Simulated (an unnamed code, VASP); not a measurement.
# C in VASP and in the unnamed code

```
C
1.0
     0.00000    1.78337    1.78337
     1.78337    0.00000    1.78337
     1.78337    1.78337    0.00000
C
2
Direct
  0.75000 0.75000 0.75000
  0.50000 0.50000 0.50000
```

Alike in both runs: task single point; functional r2SCAN-based global hybrid with a share of 0.35 of exact exchange; k mesh 7 × 7 × 7; occupations fermi-dirac, width 0.05 eV; no spin polarisation.

```csv
,VASP,unnamed code
version,VASP 6.6.1,unnamed code
potentials or method,"VASP PAW PBE potentials, release 64 (C)",unnamed-code PAW
plane-wave cutoff (eV),520,500
valence electrons in the cell,8,8
```

The unnamed code gave:

| Property | Result |
| --- | --- |
| gap on the k mesh at the Fermi level (eV) | 7.00 |
| least direct gap on the mesh (eV) | 8.64 |
| pressure (GPa) | -13.5 |

Question: Which values does VASP return?

Answer: gap on the k mesh at the Fermi level (eV): 7.01; least direct gap on the mesh (eV): 8.64; pressure (GPa): -12.5.

VASP's potentials were made for PBE, not for r2SCAN-based global hybrid.

The k mesh is coarse, so the values compare programs but aren't converged. Noted on the unnamed code's run: odd divisions of the mesh miss points on the zone boundary, where band edges often lie, so the gap on the mesh can be too wide.

Cost of the runs:

|  | VASP | unnamed code |
| --- | --- | --- |
| wall time | not given | 4.9 s |
| run on | 1 core | 2 threads |
| processor | Intel Xeon Platinum 8559C (Emerald Rapids) | Arm Neoverse V1 |
| launch command | `mpirun -np 1 vasp_std > vasp.out` | `dft run input.yaml --threads 2 --pin off --max-ram 5632MiB --backend cpu --events-out ev --progress --plain --runs-dir out` |

Each run was timed once on a shared host, so it is rough. A run may also have computed things that aren't shown. The unnamed code was a development build. These times show the scale of the cost.
